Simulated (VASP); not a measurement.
Here is a VASP 6.6.1 calculation.

Contents of INCAR:

```
SYSTEM = TaS2
ALGO = Normal
DIPOL = 0.5 0.5 0.373
EDIFF = 1E-6
ENCUT = 400
GGA = PS
GGA_COMPAT = .False.
IDIPOL = 3
ISIF = 2
ISMEAR = 0
LASPH = .True.
LCHARG = .True.
LDIPOL = .True.
LELF = .True.
LREAL = .False.
LVACPOTAV = .True.
LVHAR = .True.
LWAVE = .False.
NBANDS = 18
NELM = 120
NELMDL = -8
PREC = Accurate
SIGMA = 0.04
```

The input KPOINTS:

```
k-points
0
Gamma
  12 12 1
  0 0 0
```

File POSCAR:

```
TaS2
1.0
    3.2521115399      0.0000000000      0.0000000000
   -1.6260557699      2.8164112095      0.0000000000
    0.0000000000      0.0000000000     24.9200000000
S Ta
2 1
Direct
    0.6666666667      0.3333333333      0.3100898596
    0.6666666667      0.3333333333      0.4363524172
    0.3333333333      0.6666666667      0.3732924887
```

Potentials or basis: VASP PAW PBE potentials, release 64 (S, Ta_pv).

The run is started by

```sh
$ cat potpaw_PBE.64/S/POTCAR potpaw_PBE.64/Ta_pv/POTCAR > POTCAR
$ mpirun -np 1 vasp_std > vasp.out
```

Task: Predict the largest force.

Result: 0.044 eV/Å.

Forces on the atoms (eV/Å):
```
S    0.000  0.000  0.023
S    0.000  0.000  0.021
Ta   0.000  0.000 -0.044
```

Caveat: the PAW data sets were made with another functional, which shifts forces and pressure a little.

The PBEsol single point behind this (3 atoms in its input) needed 58 s of wall time on one MPI rank of AMD EPYC 9R45 (Zen 5). The host was shared with other jobs, which can slow a run.
